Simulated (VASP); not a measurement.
# V: single point with r2SCAN

Crystal: V.

```
CELL_PARAMETERS angstrom
-1.42954 1.42954 1.42954
1.42954 -1.42954 1.42954
1.42954 1.42954 -1.42954
ATOMIC_POSITIONS crystal
V 0.00000 0.00000 0.00000
```

```yaml
Program: VASP 6.6.1
Task: single point
Functional: r2SCAN
Potentials_or_basis: VASP PAW PBE potentials, release 64 (V_sv)
Cutoff: 520 eV
k_mesh: 24 × 24 × 24
Occupations: fermi-dirac, width 0.1 eV
Spin: no spin polarisation
```

| Property | Result |
| --- | --- |
| Pressure | 32.4 GPa |
| Band gap on the k mesh | zero (an odd number of electrons rules out a gap without spin polarisation) |

Levels at points of the mesh, in eV from the Fermi level:
```csv
k point,band 5,band 6,band 7,band 8,band 9,band 10
"(0.00, 0.00, 0.00)",-7.33,0.49,0.49,0.49,3.06,3.06
"(0.50, 0.00, 0.00)",-3.90,-1.49,2.14,3.08,3.56,5.12
"(0.50, 0.50, 0.50)",-3.90,-3.90,4.62,4.62,4.62,12.14
```

Wall time 2.5 min on 1 thread of Intel Xeon 8481C, with other jobs on the host, peak memory 0.17 GiB.

Caveat: the cell stands under pressure; the PAW data sets were made with another functional, which shifts forces and pressure a little.
